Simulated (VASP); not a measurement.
Set up this calculation in VASP 6.6.1, as the native input.

| Quantity | Value |
| --- | --- |
| Task | single point |
| Functional | PBE |
| Dispersion | D3(BJ) |
| Potentials or basis | VASP PAW PBE potentials, release 64 (Mg, O, C) |
| Cutoff | 520 eV |
| k mesh | 9 × 9 × 1 |
| Occupations | gaussian, width 0.05 eV |
| Spin | no spin polarisation |
| Dipole correction | yes |
| Further INCAR settings | ALGO = Normal; EDIFF = 1e-06; NBANDS = 17; NELMDL = -8 |

The structure of MgCO2 lies in POSCAR:

```
MgCO2
1.0
    3.2945171183      0.0000000000      0.0000000000
   -1.6472585592      2.8531355176      0.0000000000
    0.0000000000      0.0000000000     18.8500000000
Mg O C
1 2 1
Direct
    0.3333333333      0.6666666667      0.2122015915
    0.6666666667      0.3333333333      0.2122015915
    0.3333333333      1.0000000000      0.3766578249
    0.3333333333      1.0000000000      0.4376657825
```

The input as run:

INCAR

```
ALGO = Normal
DIPOL = 0.5 0.5 0.310
EDIFF = 1E-6
ENCUT = 520
GGA = PE
GGA_COMPAT = F
IDIPOL = 3
ISIF = 2
ISMEAR = 0
IVDW = 12
LASPH = T
LCHARG = T
LDIPOL = T
LELF = T
LREAL = F
LVACPOTAV = T
LVHAR = T
LWAVE = F
NBANDS = 17
NELM = 120
NELMDL = -8
PREC = Accurate
SIGMA = 0.05
```

KPOINTS

```
k-points
0
Gamma
  9 9 1
```

Potentials or basis: VASP PAW PBE potentials, release 64 (Mg, O, C).

Launch:

```bash
$ cat potpaw_PBE.64/Mg/POTCAR potpaw_PBE.64/O/POTCAR potpaw_PBE.64/C/POTCAR > POTCAR
$ mpirun -np 1 vasp_std > vasp.out
```

Results of the run:

- Largest force: 0.718 eV/Å
- Band gap on the k mesh: 1.74 eV (least direct gap 1.82 eV)
- Dispersion energy per atom: -0.086 eV

It took 4.2 min on 1 thread of Intel(R) Xeon(R) Processor (Emerald Rapids) (shared host), peak memory 0.4 GiB.
